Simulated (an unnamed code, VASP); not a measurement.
# Cu: VASP beside the unnamed code

Contents of INCAR:

```
SYSTEM = Cu
PREC = Accurate
ENCUT = 520
EDIFF = 1E-7
ISMEAR = 0
SIGMA = 0.15
LREAL = .FALSE.
LASPH = .TRUE.
NELM = 80
ALGO = Fast
ISIF = 2
LWAVE = .FALSE.
LCHARG = .FALSE.
GGA = CA
NBANDS = 12
```

File KPOINTS:

```
regular mesh
0
G
  24 24 24
  0 0 0
```

File POSCAR:

```
Cu
1.0
   -1.4164189100      1.4164189100      1.2529641677
    1.4164189100     -1.4164189100      1.2529641677
    1.4164189100      1.4164189100     -1.2529641677
Cu
1
Direct
    0.0000000000      0.0000000000      0.0000000000
```

Input for the unnamed code:

```yaml
crystal:
  lattice:
    - [-1.41641891, 1.41641891, 1.2529641677]
    - [1.41641891, -1.41641891, 1.2529641677]
    - [1.41641891, 1.41641891, -1.2529641677]
  atoms:
    - { symbol: Cu, position: [0.0, 0.0, 0.0] }
basis:
  ecutwfc: 520.0
kpoints:
  mp_grid: { grid: [24, 24, 24] }
hamiltonian:
  xc: lda
  pseudopotentials: { kind: paw, paw: { folder: soft_1 } }
scf:
  occupations: { method: gaussian, width: 0.15 }
output:
  forces: true
  stress: true
  eigenvalues: true
```

Alike in both runs: task single point; functional LDA; k mesh 24 × 24 × 24; occupations gaussian, width 0.15 eV; no spin polarisation.

|  | VASP | unnamed code |
| --- | --- | --- |
| version | VASP 6.6.1 | unnamed code |
| potentials or method | VASP PAW LDA potentials, release 64 (Cu) | scalar-relativistic, plane waves, PAW |
| plane-wave cutoff (eV) | 520 | 520 |
| valence electrons in the cell | 11 | 19 |

VASP gave:

* gap on the k mesh at the Fermi level (eV): none
* pressure (GPa): 20.6
* traceless stress, the component that is largest in VASP (GPa): 2.35

**Question.** Which values does the unnamed code return?

**Answer.** gap on the k mesh at the Fermi level (eV): none; pressure (GPa): 19.5; traceless stress, the component that is largest in VASP (GPa): 2.29.

The unnamed code warns that its potentials were made for another functional, while VASP's fit it. LDA's correlation is that of Perdew and Zunger in VASP and of Perdew and Wang (1992) in the unnamed code. A gap of «none» marks a metal or a gap that the smearing closes. VASP's potentials hold 11 valence electrons a cell and the unnamed code's 19, so a difference there can come from the potentials and not from the codes.

Cost of the runs:

|  | VASP | unnamed code |
| --- | --- | --- |
| wall time | not given | 4 s |
| run on | 1 core | 1 thread |
| processor | Intel Xeon 6975P-C (Granite Rapids) | AMD EPYC 9R45 (Zen 5) |
| launch command | `mpirun -np 1 vasp_std > vasp.out` | `dft run input.yaml --threads 1 --pin off --max-ram 2048MiB --backend cpu --events-out ev --progress --plain --runs-dir out` |

Each run was timed once on a host shared with other jobs, which can slow it. A run may also have computed things that aren't shown. The unnamed code was a development build.
